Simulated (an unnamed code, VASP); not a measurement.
Zr4H: VASP beside the unnamed code

File INCAR:

```
SYSTEM = Zr4H
PREC = Accurate
ENCUT = 600
EDIFF = 1E-6
ISMEAR = 0
SIGMA = 0.1
LREAL = .False.
LASPH = .True.
NELM = 60
ALGO = Fast
ISIF = 3
LWAVE = .False.
LCHARG = .False.
GGA = PE
IBRION = 2
NSW = 100
EDIFFG = -0.01
```

File KPOINTS:

```
Automatic mesh
0
Gamma
  10 10 10
  0 0 0
```

POSCAR

```
Zr4H
1.0
   -2.9135956736      2.9135956736      2.9135956736
    2.9135956736     -2.9135956736      2.9135956736
    2.9135956736      2.9135956736     -2.9135956736
Zr H
4 1
Direct
    0.0000000000      0.0000000000      0.5000000000
    0.0000000000      0.5000000000      0.0000000000
    0.5000000000      0.0000000000      0.0000000000
    0.5000000000      0.5000000000      0.5000000000
    0.0000000000      0.0000000000      0.0000000000
```

Input for the unnamed code:

```yaml
crystal:
  lattice:
    - [-2.9135956736, 2.9135956736, 2.9135956736]
    - [2.9135956736, -2.9135956736, 2.9135956736]
    - [2.9135956736, 2.9135956736, -2.9135956736]
  atoms:
    - { symbol: Zr, position: [0.0, 0.0, 0.5] }
    - { symbol: Zr, position: [0.0, 0.5, 0.0] }
    - { symbol: Zr, position: [0.5, 0.0, 0.0] }
    - { symbol: Zr, position: [0.5, 0.5, 0.5] }
    - { symbol: H, position: [0.0, 0.0, 0.0] }
basis:
  ecutwfc: 420
kpoints:
  mp_grid: { grid: [10, 10, 10] }
hamiltonian:
  xc: pbe
scf:
  occupations: { method: gaussian, width: 0.1 }
output:
  forces: true
  stress: true
  eigenvalues: true
  write_density: true
  write_potential: true
  elf: true
  volumetric_format: npy
relax:
  adjacent_minimum: "off"
  f_tol: 0.01
  max_steps: 80
  cell: { stress_tol: 0.05 }
```

Change from the starting cell: species swapped into the MnGa4 type (Im-3m, No. 229).

Alike in both runs: task relaxation of cell and atoms; functional PBE; k mesh 10 × 10 × 10; occupations gaussian, width 0.1 eV; no spin polarisation.

```csv
,VASP,unnamed code
version,VASP 6.6.1,unnamed code
potentials or method,"VASP PAW PBE potentials, release 64 (Zr_sv, H)","scalar-relativistic, plane waves, PAW"
plane-wave cutoff (eV),600,420
valence electrons in the cell,49,49
```

VASP gave:

* gap on the k mesh at the Fermi level, each at its own relaxed structure (eV): none
* relaxed volume (Å³/atom): 19.84
* relaxed length of the cell vector where the two differ most in proportion (Å): 5.051

Question: Which values does the unnamed code return?

Answer: gap on the k mesh at the Fermi level, each at its own relaxed structure (eV): none; relaxed volume (Å³/atom): 19.82; relaxed length of the cell vector where the two differ most in proportion (Å): 5.050.

A gap of «none» marks a metal or a gap that the smearing closes.

How long it took:

|  | VASP | unnamed code |
| --- | --- | --- |
| wall time | not given | 34 s |
| run on | 1 core | 1 thread |
| processor | virtual AMD Turin | Arm Neoverse V1 |
| launch command | `mpirun -np 1 vasp_std > vasp.out` | `dft run input.yaml --threads 1 --pin off --max-ram 2560MiB --backend cpu --events-out ev --progress --plain --runs-dir out` |

Each run was timed once on a shared host, so it is rough. The unnamed code's time covers its whole relaxation, of 4 steps. The unnamed code was a development build.
